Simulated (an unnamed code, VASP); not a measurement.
# Two plane-wave programs on CdS

```
Cd S
1.0
     0.00000    2.59265    3.66600
     2.59265    0.00000    3.66600
     2.59265    2.59265    0.00000
Cd S
1 1
Direct
  0.00000 0.00000 0.00000
  0.75000 0.75000 0.75000
```

Alike in both runs: task single point; functional r2SCAN; k mesh 10 × 10 × 10; occupations gaussian, width 0.05 eV; no spin polarisation.

|  | VASP | unnamed code |
| --- | --- | --- |
| version | VASP 6.6.1 | unnamed code |
| potentials or method | VASP PAW PBE potentials, release 64 (Cd, S) | scalar-relativistic, plane waves, PAW |
| plane-wave cutoff (eV) | 520 | 500 |
| valence electrons in the cell | 18 | 26 |

|  | VASP | unnamed code | unnamed code less VASP |
| --- | --- | --- | --- |
| gap on the k mesh at the Fermi level (eV) | 0.43 | 0.44 | +0.007 |
| least direct gap on the mesh (eV) | 0.43 | 0.44 | +0.006 |
| pressure (GPa) | -0.9 | -1.2 | -0.31 |
| traceless stress, the component that is largest in VASP (GPa) | -9.53 | -9.63 | -0.103 |

VASP's potentials were made for PBE, not for r2SCAN. VASP's potentials hold 18 valence electrons a cell and the unnamed code's 26, so a difference there can come from the potentials and not from the codes.

Time and hardware:

|  | VASP | unnamed code |
| --- | --- | --- |
| wall time | not given | 19 s |
| run on | 1 core | 1 thread |
| processor | Intel Xeon 8259CL | Arm Neoverse V1 |
| launch command | `mpirun -np 1 vasp_std > vasp.out` | `dft run input.yaml --threads 1 --pin off --max-ram 2560MiB --backend cpu --events-out ev --progress --plain --runs-dir out` |

Each run was timed once on a host shared with other jobs, which can slow it. A time includes anything else that the run computed. The unnamed code was a development build.
